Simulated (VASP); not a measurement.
Input of a VASP 6.6.1 run:

Contents of INCAR:

```
SYSTEM = P
PREC = Accurate ; ENCUT = 500
EDIFF = 1E-6 ; ISMEAR = 0
SIGMA = 0.1 ; LREAL = .False.
LASPH = .True. ; NELM = 120
ALGO = Normal ; ISIF = 2
LWAVE = .False. ; LCHARG = .True.
GGA = PS ; LELF = .True.
LVHAR = .True. ; NBANDS = 8
GGA_COMPAT = .False.
```

The input KPOINTS:

```
regular mesh
0
Gamma
  6 6 6
  0 0 0
```

POSCAR

```
P
1.0
    1.8088002694      1.0443113225      2.3357564962
   -1.8088002694      1.0443113225      2.3357564962
    0.0000000000     -2.0886226449      2.3357564962
P
1
Direct
    0.0000000000      0.0000000000      0.0000000000
```

Potentials or basis: VASP PAW PBE potentials, release 64 (P).

Run with:

```bash
$ cat potpaw_PBE.64/P/POTCAR > POTCAR
$ mpirun -np 1 vasp_std > vasp.out
```

**Question.** Estimate the band gap on the k mesh.

**Answer.** Zero (an odd number of electrons rules out a gap without spin polarisation).

**Question.** Estimate the pressure.

**Answer.** -18.6 GPa.

Stress tensor (GPa, compression positive):
```
-14.60   0.00   0.00
  0.00 -14.60   0.00
  0.00   0.00 -26.56
```

Caveat: the k points lie up to 0.37 Å⁻¹ apart, too coarse for converged energies and pressures of a metal; the PAW data sets were made with another functional, which shifts forces and pressure a little.

Time and hardware: the PBEsol single point behind this took 10 s of wall time on one MPI rank of AMD EPYC 7R43 (Zen 3). The host was shared, so the time is rough.
